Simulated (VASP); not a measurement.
Crystal: MoP3.

```
Mo P
1.0
     4.37785    0.00000    0.00000
     0.00000    4.37785    0.00000
     0.00000    0.00000    4.37785
Mo P
1 3
Direct
  0.00000 0.00000 0.00000
  0.50000 0.00000 0.00000
  0.00000 0.50000 0.00000
  0.00000 0.00000 0.50000
```

```yaml
Program: VASP 6.6.1
Task: relaxation of cell and atoms
Functional: PBE
Potentials_or_basis: VASP PAW PBE potentials, release 64 (Mo_sv, P)
Cutoff: 500 eV
k_mesh: 4 × 4 × 4
Occupations: gaussian, width 0.1 eV
Spin: no spin polarisation
```

At the start: pressure 26.6 GPa; volume 20.98 Å³/atom.

**Question.** How do energy, volume and symmetry change on relaxing?

**Answer.** Over 4 steps the energy falls by 341.4 meV/atom and the volume is 25.91 Å³/atom (+23.5 %); space group Pm-3m (No. 221, to 0.1 Å) before and after.

Step by step:
```
step  energy change (eV)  largest force (eV/Å)  pressure (GPa)  volume (Å³)
   1              0.0000                0.0000           26.64        83.90
   2              0.1277                0.0000          -12.48       133.79
   3             -1.3632                0.0000           -0.80       104.42
   4             -1.3657                0.0000           -0.18       103.63
```

Final structure:
```cif
data_structure
_symmetry_space_group_name_H-M 'P 1'
_symmetry_Int_Tables_number 1
_cell_length_a 4.6971
_cell_length_b 4.6971
_cell_length_c 4.6971
_cell_angle_alpha 90.000
_cell_angle_beta 90.000
_cell_angle_gamma 90.000
_cell_volume 103.63
loop_
_atom_site_label
_atom_site_type_symbol
_atom_site_fract_x
_atom_site_fract_y
_atom_site_fract_z
_atom_site_occupancy
Mo1 Mo 0.00000 0.00000 0.00000 1
P1 P 0.50000 0.00000 0.00000 1
P2 P 0.00000 0.50000 0.00000 1
P3 P 0.00000 0.00000 0.50000 1
```

Caveat: the volume moved by over 15 % at a fixed basis, so the end points are rough; an odd number of electrons without spin polarisation forces a metal; a magnetic or distorted state may lie lower.

Timing: the PBE cell relaxation behind this (4 atoms in its input) needed 86 s (wall time) on one MPI rank of Intel Xeon 8481C. The command was `mpirun -np 1 vasp_std > vasp.out`. The host was shared with other jobs, which can slow a run.
